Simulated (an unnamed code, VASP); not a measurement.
## La2ZrO3 in VASP and in the unnamed code

Contents of INCAR:

```
SYSTEM = La2ZrO3
PREC     = Accurate       ! precision mode
ENCUT    = 600            ! plane-wave cutoff, eV
EDIFF    = 1E-6           ! SCF threshold, eV
ISMEAR   = 0              ! smearing method
SIGMA    = 0.1            ! smearing width, eV
LREAL    = .False.        ! projectors in reciprocal space
LASPH    = .True.         ! aspherical terms in the spheres
NELM     = 60             ! most SCF steps
ALGO     = Normal         ! electronic algorithm
ISIF     = 3              ! what is computed and relaxed
LWAVE    = .False.        ! write WAVECAR
LCHARG   = .False.        ! write CHGCAR
GGA      = PE             ! functional
IBRION   = 2              ! ionic algorithm
NSW      = 100            ! ionic steps
EDIFFG   = -0.01          ! ionic threshold
```

Contents of KPOINTS:

```
regular mesh
0
Gamma
  12 12 4
  0 0 0
```

POSCAR

```
La2ZrO3
1.0
    3.3251020261      0.0000000000      0.0000000000
    0.0000000000      3.3251020261      0.0000000000
    0.0000000000      0.0000000000      9.7558062441
La Zr O
2 1 3
Direct
    0.5000000000      0.0000000000      0.6613384535
    0.0000000000      0.5000000000      0.3386615465
    0.5000000000      0.5000000000      0.0000000000
    0.5000000000      0.0000000000      0.4026928948
    0.0000000000      0.5000000000      0.5973071052
    0.0000000000      0.0000000000      0.0000000000
```

Input for the unnamed code:

```yaml
crystal:
  lattice:
    - [3.3251020261, 0.0, 0.0]
    - [0.0, 3.3251020261, 0.0]
    - [0.0, 0.0, 9.7558062441]
  atoms:
    - { symbol: La, position: [0.5, 0.0, 0.6613384535] }
    - { symbol: La, position: [0.0, 0.5, 0.3386615465] }
    - { symbol: Zr, position: [0.5, 0.5, 0.0] }
    - { symbol: O, position: [0.5, 0.0, 0.4026928948] }
    - { symbol: O, position: [0.0, 0.5, 0.5973071052] }
    - { symbol: O, position: [0.0, 0.0, 0.0] }
basis:
  ecutwfc: 420
kpoints:
  mp_grid: { grid: [12, 12, 4] }
hamiltonian:
  xc: pbe
scf:
  occupations: { method: gaussian, width: 0.1 }
output:
  forces: true
  stress: true
  eigenvalues: true
  write_density: true
  write_potential: true
  elf: true
  volumetric_format: npy
relax:
  adjacent_minimum: "off"
  f_tol: 0.01
  max_steps: 80
  cell: { stress_tol: 0.05 }
```

Change from the starting cell: species swapped into the Hf2Sb3Pd type (P-4m2, No. 115).

Alike in both runs: task relaxation of cell and atoms; functional PBE; k mesh 12 × 12 × 4; occupations gaussian, width 0.1 eV; no spin polarisation.

|  | VASP | unnamed code |
| --- | --- | --- |
| version | VASP 6.6.1 | unnamed code |
| potentials or method | VASP PAW PBE potentials, release 64 (La, Zr_sv, O) | scalar-relativistic, plane waves, PAW |
| plane-wave cutoff (eV) | 600 | 420 |
| valence electrons in the cell | 52 | 52 |

|  | VASP | unnamed code | unnamed code less VASP |
| --- | --- | --- | --- |
| gap on the k mesh at the Fermi level, each at its own relaxed structure (eV) | none | none | - |
| relaxed volume (Å³/atom) | 17.89 | 17.94 | +0.049 |
| relaxed length of the cell vector where the two differ most in proportion (Å) | 9.715 | 9.737 | +0.0223 |

A gap of «none» marks a metal or a gap that the smearing closes.

Neither program's run includes spin-orbit coupling.

Cost of the runs:

- unnamed code: 181 s of wall time on 1 thread of an Arm Neoverse V1, started by `dft run input.yaml --threads 1 --pin off --max-ram 2560MiB --backend cpu --events-out ev --progress --plain --runs-dir out`.

Each time is that of a single run on a shared host, so it is rough. The unnamed code's time covers its whole relaxation, of 4 steps. The unnamed code was a development build.
